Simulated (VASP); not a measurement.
# CaSe (F-43m) in VASP: settings compared, part 2 of 2

VASP 6.6.1. Earlier steps stand in the parts before.

### Step 4. Single point, r2SCANh

POSCAR

```
CaSe
1.0
    0.0000000000      3.3000000000      3.3000000000
    3.3000000000      0.0000000000      3.3000000000
    3.3000000000      3.3000000000      0.0000000000
Ca Se
1 1
Direct
    0.0000000000      0.0000000000      0.0000000000
    0.2500000000      0.2500000000      0.2500000000
```

INCAR.step1

```
ALGO = Normal ; EDIFF = 1E-5
ENCUT = 440 ; GGA = PE
GGA_COMPAT = False ; ISIF = 2
ISMEAR = 0 ; LASPH = True
LCHARG = False ; LREAL = False
LWAVE = True ; NBANDS = 15
NELM = 120 ; PREC = Accurate
SIGMA = 0.01
```

INCAR.step2

```
AEXX = 0.1 ; ALGO = Normal
EDIFF = 1E-6 ; ENCUT = 440
GGA_COMPAT = False ; ISIF = 2
ISMEAR = 0 ; ISTART = 1
LASPH = True ; LCHARG = False
LHFCALC = True ; LMIXTAU = True
LREAL = False ; LWAVE = False
METAGGA = R2SCAN ; NBANDS = 15
NELM = 120 ; PREC = Accurate
PRECFOCK = Normal ; SIGMA = 0.01
```

KPOINTS

```
k-points
0
Gamma
  3 3 3
```

Potentials or basis: VASP PAW PBE potentials, release 64 (Ca_sv, Se).

On the command line:

```
$ cat potpaw_PBE.64/Ca_sv/POTCAR potpaw_PBE.64/Se/POTCAR > POTCAR
$ cp INCAR.step1 INCAR
$ mpirun -np 1 vasp_std > vasp.out
$ cp INCAR.step2 INCAR
$ mpirun -np 1 vasp_std > vasp.out
```

OUTCAR:

```text
AEXX = 0.1
   EDIFF = 1E-6
   ENCUT = 440
   ISIF = 2
   ISMEAR = 0
   ISTART = 1
   LASPH = True
   LHFCALC = True
   LREAL = False
   METAGGA = R2SCAN
   NELM = 120
   PREC = Accurate
   PRECFOCK = Normal

 ion  position               nearest neighbor table
   1  0.000  0.000  0.000-   2 2.86   2 2.86   2 2.86   2 2.86
   2  0.250  0.250  0.250-   1 2.86   1 2.86   1 2.86   1 2.86

  LATTYP: Found a face centered cubic cell.
 ALAT       =     6.6000000000

  Lattice vectors:

 A1 = (   0.0000000000,   3.3000000000,   3.3000000000)
 A2 = (   3.3000000000,   0.0000000000,   3.3000000000)
 A3 = (   3.3000000000,   3.3000000000,   0.0000000000)

Analysis of symmetry for initial positions (statically):
=====================================================================
 Subroutine PRICEL returns:
 Original cell was already a primitive cell.

 Routine SETGRP: Setting up the symmetry group for a
 face centered cubic supercell.

 Subroutine GETGRP returns: Found 24 space group operations
 (whereof 24 operations were pure point group operations)
 out of a pool of 48 trial point group operations.

The static configuration has the point symmetry T_d .

Analysis of symmetry for dynamics (positions and initial velocities):
=====================================================================
 Subroutine PRICEL returns:
 Original cell was already a primitive cell.

 Routine SETGRP: Setting up the symmetry group for a
 face centered cubic supercell.

 Subroutine GETGRP returns: Found 24 space group operations
 (whereof 24 operations were pure point group operations)
 out of a pool of 48 trial point group operations.

The dynamic configuration has the point symmetry T_d .

 Subroutine INISYM returns: Found 24 space group operations
 (whereof 24 operations are pure point group operations),
 and found     1 'primitive' translations

----------------------------------------------------------------------------------------
[... 108 lines left out ...]
   IVDW    =     0    specifies the selected vdW correction
   LEPSILON=     F    determine dielectric tensor
   LRPA    =     F    only Hartree local field effects (RPA)
 non-spin polarized calculation
 Gauss-broadening in eV      SIGMA  =   0.01
  energy-cutoff  :      440.00
  volume of cell :       71.87
 maximum number of plane-waves:      1516
  NGX = 24; NGY = 24; NGZ = 24

 number of electron      15.9999994 magnetization

 Free energy of the ion-electron system (eV)
  ---------------------------------------------------
  ext. energy  EPLUGINS =         0.00000000
  ---------------------------------------------------
  free energy    TOTEN  =       -24.44579706 eV

  energy without entropy =      -24.44579706  energy(sigma->0) =      -24.44579706

 E-fermi :  -0.9631     XC(G=0):  -7.2603

 val. band max:       -1.0366082084   @ k =  -0.3333   0.3333   0.0000
 cond. band min:       3.1513724644   @ k =   0.0000   0.0000   0.0000
 fundamental gap:      4.1879806727
 Fermi energy:        -0.9631119986

 k-point     1 :       0.0000    0.0000    0.0000
  band No.  band energies     occupation
      1     -42.6964      2.00000
      2     -22.3524      2.00000
      3     -22.3524      2.00000
      4     -22.3524      2.00000
      5     -12.0655      2.00000
      6      -1.1000      2.00000
      7      -1.1000      2.00000
      8      -1.1000      2.00000
      9       3.1514      0.00000
     10       5.7008      0.00000
     11       5.7008      0.00000
     12       7.7317      0.00000
     13       7.7317      0.00000
     14       7.7317      0.00000
[... 41 lines left out ...]
      2     -22.3951      2.00000
      3     -22.3732      2.00000
      4     -22.3624      2.00000
      5     -11.7285      2.00000
      6      -1.8200      2.00000
      7      -1.7298      2.00000
      8      -1.0366      2.00000
      9       4.0984      0.00000
     10       5.4185      0.00000
     11       5.6598      0.00000
     12       6.9998      0.00000
     13       7.1163      0.00000
     14       8.1527      0.00000
     15       8.8130      0.00000

------------------------ aborting loop because EDIFF is reached ----------------------------------------

  FORCE on cell =-STRESS in cart. coord.  units (eV):
  Direction    XX          YY          ZZ          XY          YZ          ZX
  --------------------------------------------------------------------------------------
  -------------------------------------------------------------------------------------
  Total       -0.2381942     -0.2381942     -0.2381942     -0.0000000     -0.0000000     -0.0000000
  in kB       -5.3097000     -5.3097000     -5.3097000     -0.0000000     -0.0000000     -0.0000000
  external PRESSURE =      -5.3097000 kB  Pullay stress =       0.0000000 kB

 VOLUME and BASIS-vectors are now :
 -----------------------------------------------------------------------------
  energy-cutoff  :      440.00
  volume of cell :       71.87
      direct lattice vectors                 reciprocal lattice vectors
     0.000000000  3.300000000  3.300000000    -0.151515152  0.151515152  0.151515152
     3.300000000  0.000000000  3.300000000     0.151515152 -0.151515152  0.151515152
     3.300000000  3.300000000  0.000000000     0.151515152  0.151515152 -0.151515152

 POSITION                                       TOTAL-FORCE (eV/Angst)
 -----------------------------------------------------------------------------------
      0.00000      0.00000      0.00000         0.000000     -0.000000     -0.000000
      1.65000      1.65000      1.65000         0.000000      0.000000      0.000000
 -----------------------------------------------------------------------------------
    total drift:                                0.000016     -0.000030     -0.000005

  FREE ENERGIE OF THE ION-ELECTRON SYSTEM (eV)
  ---------------------------------------------------
  free  energy   TOTEN  =       -24.4457970603 eV

  energy  without entropy=      -24.4457970603  energy(sigma->0) =      -24.44579706
```

OUTCAR.step1:

```text
EDIFF = 1E-5
   ENCUT = 440
   GGA = PE
   ISIF = 2
   ISMEAR = 0
[... 270 lines left out ...]
 -----------------------------------------------------------------------------------
      0.00000      0.00000      0.00000         0.000000      0.000000      0.000000
      1.65000      1.65000      1.65000        -0.000000     -0.000000     -0.000000
 -----------------------------------------------------------------------------------
    total drift:                                0.000000      0.000000      0.000000

  FREE ENERGIE OF THE ION-ELECTRON SYSTEM (eV)
  ---------------------------------------------------
  free  energy   TOTEN  =        -8.9566061241 eV

  energy  without entropy=       -8.9566061241  energy(sigma->0) =       -8.95660612
```

OSZICAR.step1:

```text
N       E                     dE             d eps       ncg     rms          rms(c)
DAV:   1     0.104731159833E+03    0.10473E+03   -0.66526E+03   120   0.835E+02
DAV:   2    -0.393427286868E+01   -0.10867E+03   -0.10005E+03   141   0.220E+02
DAV:   3    -0.898932183718E+01   -0.50550E+01   -0.50029E+01   176   0.457E+01
DAV:   4    -0.939033279774E+01   -0.40101E+00   -0.40076E+00   152   0.971E+00
DAV:   5    -0.939361305531E+01   -0.32803E-02   -0.32801E-02   155   0.110E+00    0.441E+00
DAV:   6    -0.898422091710E+01    0.40939E+00   -0.55552E-01   134   0.317E+00    0.253E+00
DAV:   7    -0.894182322552E+01    0.42398E-01   -0.22526E-01   148   0.243E+00    0.104E+00
DAV:   8    -0.895521421138E+01   -0.13391E-01   -0.28184E-02   141   0.129E+00    0.208E-01
DAV:   9    -0.895546497682E+01   -0.25077E-03   -0.22263E-03   148   0.410E-01    0.107E-01
DAV:  10    -0.895643755667E+01   -0.97258E-03   -0.79978E-04   127   0.156E-01    0.339E-02
DAV:  11    -0.895660461438E+01   -0.16706E-03   -0.26368E-04   134   0.875E-02    0.123E-02
DAV:  12    -0.895660612414E+01   -0.15098E-05   -0.17752E-05   126   0.206E-02
   1 F= -.89566061E+01 E0= -.89566061E+01  d E =-.420927-108
```

Run time: 62 s. Hardware: 1 thread of Intel Xeon Platinum 8259CL at 2.50GHz (Skylake/Cascade Lake), shared host; peak memory 0.19 GiB.

Results:

```
Free energy            : -24.4458 eV
Pressure               : -0.5 GPa
Band gap on the k mesh : 4.19 eV (least direct gap 4.25 eV)
```

Caveat: the k points lie up to 0.55 Å⁻¹ apart; the PAW data sets were made with another functional, which shifts forces and pressure a little; an odd mesh through Γ misses points on the zone boundary, where band edges can lie.

### Step 5. Summary

```tsv
level	cutoff (eV)	grid for exact exchange (PRECFOCK)	share of exact exchange	gap on the mesh (eV)	pressure (GPa)
PBEsol	500	-	-	3.01	-1.3
B3LYP	400	Normal	0.2	4.54	0.5
r2SCANh	440	Normal	0.1	4.19	-0.5
```

Alike in all rows: task single point; potentials or basis VASP PAW PBE potentials, release 64 (Ca_sv, Se); no spin polarisation; cell as given; k mesh 3 × 3 × 3; smearing gaussian 0.01 eV.

Caveats: all runs use coarse meshes; the PAW data sets were made with another functional, which shifts forces and pressure a little; an odd mesh through Γ misses points on the zone boundary, where band edges can lie.

Absolute energies hang on the potentials; compare differences alone.
